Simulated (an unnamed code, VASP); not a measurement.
## SnO: VASP beside the unnamed code

```
Sn O
1.0
     3.93597    0.00000    0.00000
     0.00000    3.37684    0.00000
     0.00000    0.00000   22.82804
Sn O
4 4
Direct
  0.12879 0.25000 0.31383
  0.62879 0.75000 0.19713
  0.62879 0.08333 0.59699
  0.12879 0.58333 0.48029
  0.43121 0.75000 0.28465
  0.93121 0.25000 0.22630
  0.93121 0.58333 0.56781
  0.43121 0.08333 0.50946
```

Alike in both runs: task single point; functional PBE; dispersion D3(BJ); k mesh 7 × 8 × 1; occupations gaussian, width 0.05 eV; no spin polarisation.

```csv
,VASP,unnamed code
version,VASP 6.6.1,unnamed code
potentials or method,"VASP PAW PBE potentials, release 64 (Sn_d, O)","scalar-relativistic, plane waves, PAW"
plane-wave cutoff (eV),520,420
valence electrons in the cell,80,80
```

VASP gave:

```
gap on the k mesh at the Fermi level (eV) : 1.98
least direct gap on the mesh (eV)         : 2.33
rms of the force components (eV/Å)        : 0.040
```

What did the unnamed code give for the same quantities?

gap on the k mesh at the Fermi level (eV): 1.99; least direct gap on the mesh (eV): 2.34; rms of the force components (eV/Å): 0.026.

Cost of the runs:

|  | VASP | unnamed code |
| --- | --- | --- |
| wall time | not given | 47 s |
| run on | 1 core | 1 thread |
| processor | virtual AMD Turin | Arm Neoverse V2 |
| launch command | `mpirun -np 1 vasp_std > vasp.out` | `dft run input.yaml --threads 1 --pin off --max-ram 3072MiB --backend cpu --events-out ev --progress --plain --runs-dir out` |

Each run was timed once on a host shared with other jobs, which can slow it. A run may also have computed things that aren't shown. The unnamed code was a development build.
